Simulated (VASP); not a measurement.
# Mg3O2 (P6_3/m) in VASP: single point with PBE

Aim: the single point of Mg3O2 with PBE.

Everything below comes from runs of VASP 6.6.1. Logs are shortened: lines on timing, memory, paths and dates and some standing lists are left out, and cuts for length are marked.

**1. The cell of the first run**

The structure is hexagonal, space group P6_3/m (No. 176). Conventional cell: a = 5.351 Å, b = 5.351 Å, c = 5.722 Å, α = 90.00°, β = 90.00°, γ = 120.00°. Within 2.6 Å of Mg (site symmetry m) lie 3 O at 1.93 to 2.21 Å. O (site symmetry -6) has 3 Mg at 1.93 Å within 2.6 Å. Within 2.9 Å of O (site symmetry -3) lie 6 Mg at 2.21 Å and 2 O at 2.86 Å.

The cell was generated, and may not be a known phase.

**2. Single point, PBE**

Contents of INCAR:

```
PREC = Accurate
ENCUT = 600
EDIFF = 1E-6
ISMEAR = 0
SIGMA = 0.2
LREAL = False
LASPH = True
NELM = 120
ALGO = Normal
ISIF = 2
LWAVE = False
LCHARG = True
GGA = PE
LELF = True
LVHAR = True
NBANDS = 29
GGA_COMPAT = False
```

Contents of KPOINTS:

```
regular mesh
0
Gamma
  3 3 4
```

Contents of POSCAR:

```
Mg3O2
1.0
    5.3507528845      0.0000000023      0.0000000000
   -2.6753764443      4.6338879262      0.0000000000
    0.0000000000      0.0000000000      5.7220728563
Mg O
6 4
Direct
    0.3245992475      0.0226616800      0.2500000000
    0.6754007525      0.9773383200      0.7500000000
    0.9773383200      0.3019375675      0.2500000000
    0.0226616800      0.6980624325      0.7500000000
    0.6980624325      0.6754007525      0.2500000000
    0.3019375675      0.3245992475      0.7500000000
    0.3333333333      0.6666666667      0.2500000000
    0.6666666667      0.3333333333      0.7500000000
    0.0000000000      0.0000000000      0.0000000000
    0.0000000000      0.0000000000      0.5000000000
```

Potentials or basis: VASP PAW PBE potentials, release 64 (Mg, O).

Started as:

```
$ cat potpaw_PBE.64/Mg/POTCAR potpaw_PBE.64/O/POTCAR > POTCAR
$ mpirun -np 1 vasp_std > vasp.out
```

OUTCAR:

```text
PREC = Accurate
   ENCUT = 600
   EDIFF = 1E-6
   ISMEAR = 0
   LREAL = False
   LASPH = True
   NELM = 120
   ISIF = 2
   GGA = PE

 ion  position               nearest neighbor table
   1  0.325  0.023  0.250-   7 1.93   9 2.21  10 2.21   5 2.91   3 2.91   3 3.04   5 3.04   4 3.32
                             4 3.32   6 3.32   6 3.32   3 3.34   5 3.34   2 3.50   2 3.50
   2  0.675  0.977  0.750-   8 1.93   9 2.21  10 2.21   6 2.91   4 2.91   4 3.04   6 3.04   3 3.32
                             3 3.32   5 3.32   5 3.32   4 3.34   6 3.34   1 3.50   1 3.50
   3  0.977  0.302  0.250-   7 1.93   9 2.21  10 2.21   5 2.91   1 2.91   1 3.04   5 3.04   2 3.32
                             2 3.32   6 3.32   6 3.32   5 3.34   1 3.34   4 3.50   4 3.50
   4  0.023  0.698  0.750-   8 1.93   9 2.21  10 2.21   6 2.91   2 2.91   2 3.04   6 3.04   1 3.32
                             1 3.32   5 3.32   5 3.32   6 3.34   2 3.34   3 3.50   3 3.50
   5  0.698  0.675  0.250-   7 1.93   9 2.21  10 2.21   1 2.91   3 2.91   1 3.04   3 3.04   4 3.32
                             4 3.32   2 3.32   2 3.32   3 3.34   1 3.34   6 3.50   6 3.50
   6  0.302  0.325  0.750-   8 1.93   9 2.21  10 2.21   2 2.91   4 2.91   2 3.04   4 3.04   3 3.32
                             3 3.32   1 3.32   1 3.32   4 3.34   2 3.34   5 3.50   5 3.50
   7  0.333  0.667  0.250-   1 1.93   3 1.93   5 1.93
   8  0.667  0.333  0.750-   2 1.93   4 1.93   6 1.93
   9  0.000  0.000  0.000-   5 2.21   6 2.21   1 2.21   2 2.21   3 2.21   4 2.21
  10  0.000  0.000  0.500-   5 2.21   6 2.21   1 2.21   2 2.21   3 2.21   4 2.21

  LATTYP: Found a hexagonal cell.
 ALAT       =     5.3507528845
 C/A-ratio  =     1.0693958364

  Lattice vectors:

 A1 = (   5.3507528845,   0.0000000023,   0.0000000000)
 A2 = (  -2.6753764443,   4.6338879262,   0.0000000000)
 A3 = (   0.0000000000,   0.0000000000,   5.7220728563)

Analysis of symmetry for initial positions (statically):
=====================================================================
 Subroutine PRICEL returns:
 Original cell was already a primitive cell.

 Routine SETGRP: Setting up the symmetry group for a
 hexagonal supercell.

 Subroutine GETGRP returns: Found 12 space group operations
 (whereof  6 operations were pure point group operations)
 out of a pool of 24 trial point group operations.

The static configuration has the point symmetry S_6 .
 The point group associated with its full space group is C_6h.

Analysis of symmetry for dynamics (positions and initial velocities):
=====================================================================
 Subroutine PRICEL returns:
 Original cell was already a primitive cell.

 Routine SETGRP: Setting up the symmetry group for a
 hexagonal supercell.

 Subroutine GETGRP returns: Found 12 space group operations
 (whereof  6 operations were pure point group operations)
 out of a pool of 24 trial point group operations.

The dynamic configuration has the point symmetry S_6 .
 The point group associated with its full space group is C_6h.

 Subroutine INISYM returns: Found 12 space group operations
 (whereof  6 operations are pure point group operations),
 and found     1 'primitive' translations

----------------------------------------------------------------------------------------

                                     Primitive cell

  volume of cell :     141.8776

  direct lattice vectors                    reciprocal lattice vectors
     5.350752885  0.000000002  0.000000000     0.186889588  0.107900754  0.000000000
    -2.675376444  4.633887926  0.000000000    -0.000000000  0.215801507  0.000000000
     0.000000000  0.000000000  5.722072856     0.000000000  0.000000000  0.174761843

  length of vectors
     5.350752885  5.350752885  5.722072856     0.215801507  0.215801507  0.174761843

  position of ions in fractional coordinates (direct lattice)
     0.324599247  0.022661680  0.250000000
     0.675400753  0.977338320  0.750000000
     0.977338320  0.301937567  0.250000000
     0.022661680  0.698062433  0.750000000
     0.698062433  0.675400753  0.250000000
     0.301937567  0.324599247  0.750000000
     0.333333333  0.666666667  0.250000000
     0.666666667  0.333333333  0.750000000
     0.000000000  0.000000000  0.000000000
     0.000000000  0.000000000  0.500000000

  ion indices of the primitive-cell ions
   primitive index   ion index
                 1           1
                 2           2
                 3           3
                 4           4
                 5           5
                 6           6
                 7           7
                 8           8
                 9           9
                10          10

----------------------------------------------------------------------------------------

 KPOINTS: regular mesh

Automatic generation of k-mesh.
 Grid dimensions read from file:
 generate k-points for:    3    3    4

 Generating k-lattice:

  Cartesian coordinates                     Fractional coordinates (reciprocal lattice)
     0.062296529  0.035966918  0.000000000     0.333333333 -0.000000000  0.000000000
    -0.000000000  0.071933836  0.000000000     0.000000000  0.333333333  0.000000000
     0.000000000  0.000000000  0.043690461     0.000000000  0.000000000  0.250000000

  Length of vectors
     0.071933836  0.071933836  0.043690461

  Shift w.r.t. Gamma in fractional coordinates (k-lattice)
     0.000000000  0.000000000  0.000000000

 Subroutine IBZKPT returns following result:
 ===========================================

 Found      9 irreducible k-points:

 Following reciprocal coordinates:
            Coordinates               Weight
  0.000000  0.000000  0.000000      1.000000
  0.333333  0.000000  0.000000      6.000000
  0.333333  0.333333  0.000000      2.000000
  0.000000  0.000000  0.250000      2.000000
  0.333333  0.000000  0.250000     12.000000
  0.333333  0.333333  0.250000      4.000000
  0.000000  0.000000  0.500000      1.000000
  0.333333  0.000000  0.500000      6.000000
  0.333333  0.333333  0.500000      2.000000
   k-points           NKPTS =      9   k-points in BZ     NKDIM =      9   number of bands    NBANDS=     29
   number of dos      NEDOS =    301   number of ions     NIONS =     10
   total plane-waves  NPLWV = 110592
   dimension x,y,z NGX =    48 NGY =   48 NGZ =   48
   dimension x,y,z NGXF=    96 NGYF=   96 NGZF=   96
   ions per type =               6   4
   NGX,Y,Z   is equivalent  to a cutoff of  14.91, 14.91, 13.95 a.u.
   NGXF,Y,Z  is equivalent  to a cutoff of  29.83, 29.83, 27.89 a.u.
 SYSTEM =  unknown system
   PREC   = accura    normal or accurate (medium, high low for compatibility)
   ISTART =      0    job   : 0-new  1-cont  2-samecut
   ICHARG =      2    charge: 1-file 2-atom 10-const
   ISPIN  =      1    spin polarized calculation?
   LNONCOLLINEAR =      F non collinear calculations
   LSORBIT =      F    spin-orbit coupling
   LASPH  =      T    aspherical Exc in radial PAW
   ENCUT  =  600.0 eV  44.10 Ry    6.64 a.u.  10.69 10.69 11.43*2*pi/ulx,y,z
   NELM   =    120;   NELMIN=  2; NELMDL= -5     # of ELM steps
   EDIFF  = 0.1E-05   stopping-criterion for ELM
   LREAL  =      F    real-space projection
   EDIFFG = 0.1E-04   stopping-criterion for IOM
   NSW    =      0    number of steps for IOM
   IBRION =     -1    ionic relax: 0-MD 1-quasi-New 2-CG
   NFREE  =      0    steps in history (QN), initial steepest desc. (CG)
   ISIF   =      2    stress and relaxation
   ISYM   =      2    0-nonsym 1-usesym 2-fastsym
   POTIM  = 0.5000    time-step for ionic-motion
   TEBEG  =    0.0;   TEEND  =   0.0 temperature during run
   PSTRESS=    0.0 pullay stress
   NELECT =      36.0000    total number of electrons
   NUPDOWN=      -1.0000    fix difference up-down
   EMIN   =  10.00;   EMAX   =-10.00  energy-range for DOS
   EFERMI =   0.00;   METHOD = LEGACY
   ISMEAR =     0;   SIGMA  =   0.20  broadening in eV -4-tet -1-fermi 0-gaus
   EFERMI_NEDOS =   21; number of points for ismear=-14 and -15
   IALGO  =     38    algorithm
   IMIX   =      4    mixing-type and parameters
     AMIX     =   0.40;   BMIX     =  1.00
     AMIX_MAG =   1.60;   BMIX_MAG =  1.00
  volume/ion in A,a.u.               =      14.19        95.74
  Fermi-wavevector in a.u.,A,eV,Ry     =   1.036425  1.958559 14.615052  1.074176
  Thomas-Fermi vector in A             =   2.170815
   LORBIT       =      0    0 simple, 1 ext, 2 COOP (PROOUT), +10 PAW based schemes
   GGA     = PE    functional components
   LHFCALC =     F    Hartree Fock is set to
   AEXX    =    0.0000 exact exchange contribution
   IVDW    =     0    specifies the selected vdW correction
   LEPSILON=     F    determine dielectric tensor
   LRPA    =     F    only Hartree local field effects (RPA)
 non-spin polarized calculation
 Gauss-broadening in eV      SIGMA  =   0.20
  energy-cutoff  :      600.00
  volume of cell :      141.88
 maximum number of plane-waves:      4775
 NGX is ok and might be reduce to    48

 number of electron      36.0000007 magnetization

 Free energy of the ion-electron system (eV)
  ---------------------------------------------------
  ext. energy  EPLUGINS =         0.00000000
  ---------------------------------------------------
  free energy    TOTEN  =       -45.90336818 eV

  energy without entropy =      -45.90336692  energy(sigma->0) =      -45.90336755

 E-fermi :   4.3728     XC(G=0):  -9.3931

 val. band max:        3.7427357353   @ k =   0.3333   0.3333   0.5000
 cond. band min:       5.0356070044   @ k =   0.3333   0.0000   0.5000
 fundamental gap:      1.2928712690
 Fermi energy:         4.3728330762

 k-point     1 :       0.0000    0.0000    0.0000
  band No.  band energies     occupation
      1     -15.7452      2.00000
      2     -15.1305      2.00000
      3     -14.3657      2.00000
      4     -14.3312      2.00000
      5      -3.1886      2.00000
      6      -2.0885      2.00000
[... 277 lines left out ...]
     28      10.4430      0.00000
     29      11.5507      0.00000

------------------------ aborting loop because EDIFF is reached ----------------------------------------

  FORCE on cell =-STRESS in cart. coord.  units (eV):
  Direction    XX          YY          ZZ          XY          YZ          ZX
  --------------------------------------------------------------------------------------
  -------------------------------------------------------------------------------------
  Total       -0.1898153     -0.1898153      0.2455386     -0.0000016     -0.0000000      0.0000000
  in kB       -2.1435220     -2.1435220      2.7727877     -0.0000180     -0.0000000      0.0000000
  external PRESSURE =      -0.5047521 kB  Pullay stress =       0.0000000 kB

 VOLUME and BASIS-vectors are now :
 -----------------------------------------------------------------------------
  energy-cutoff  :      600.00
  volume of cell :      141.88
      direct lattice vectors                 reciprocal lattice vectors
     5.350752885  0.000000002  0.000000000     0.186889588  0.107900754  0.000000000
    -2.675376444  4.633887926  0.000000000    -0.000000000  0.215801507  0.000000000
     0.000000000  0.000000000  5.722072856     0.000000000  0.000000000  0.174761843

 POSITION                                       TOTAL-FORCE (eV/Angst)
 -----------------------------------------------------------------------------------
      1.67622      0.10501      1.43052        -0.004057     -0.000084      0.000000
      0.99915      4.52888      4.29155         0.004057      0.000084     -0.000000
      4.42170      1.39914      1.43052         0.002101     -0.003472     -0.000000
     -1.74632      3.23474      4.29155        -0.002101      0.003472      0.000000
      1.92821      3.12973      1.43052         0.001956      0.003556     -0.000000
      0.74717      1.50416      4.29155        -0.001956     -0.003556      0.000000
     -0.00000      3.08926      1.43052         0.000000      0.000000      0.000000
      2.67538      1.54463      4.29155         0.000000      0.000000     -0.000000
      0.00000      0.00000      0.00000         0.000000      0.000000     -0.000000
      0.00000      0.00000      2.86104         0.000000      0.000000     -0.000000
 -----------------------------------------------------------------------------------
    total drift:                                0.000000      0.000000      0.000000

  FREE ENERGIE OF THE ION-ELECTRON SYSTEM (eV)
  ---------------------------------------------------
  free  energy   TOTEN  =       -45.9033681786 eV

  energy  without entropy=      -45.9033669225  energy(sigma->0) =      -45.90336755
```

Run time: 86 s. Hardware: 1 thread of Intel Xeon 8481C, shared host; peak memory 0.32 GiB.

Results:

* Free energy: -45.9034 eV
* Pressure: -0.1 GPa
* Largest force: 0.004 eV/Å
* Band gap on the k mesh: 1.29 eV (least direct gap 1.53 eV)

Forces in eV/Å, atoms in the order of the input:
```
Mg  -0.004  0.000  0.000
Mg   0.004  0.000  0.000
Mg   0.002 -0.003  0.000
Mg  -0.002  0.003  0.000
Mg   0.002  0.004  0.000
Mg  -0.002 -0.004  0.000
O    0.000  0.000  0.000
O    0.000  0.000  0.000
O    0.000  0.000  0.000
O    0.000  0.000  0.000
```

Caveat: the k points lie up to 0.45 Å⁻¹ apart.
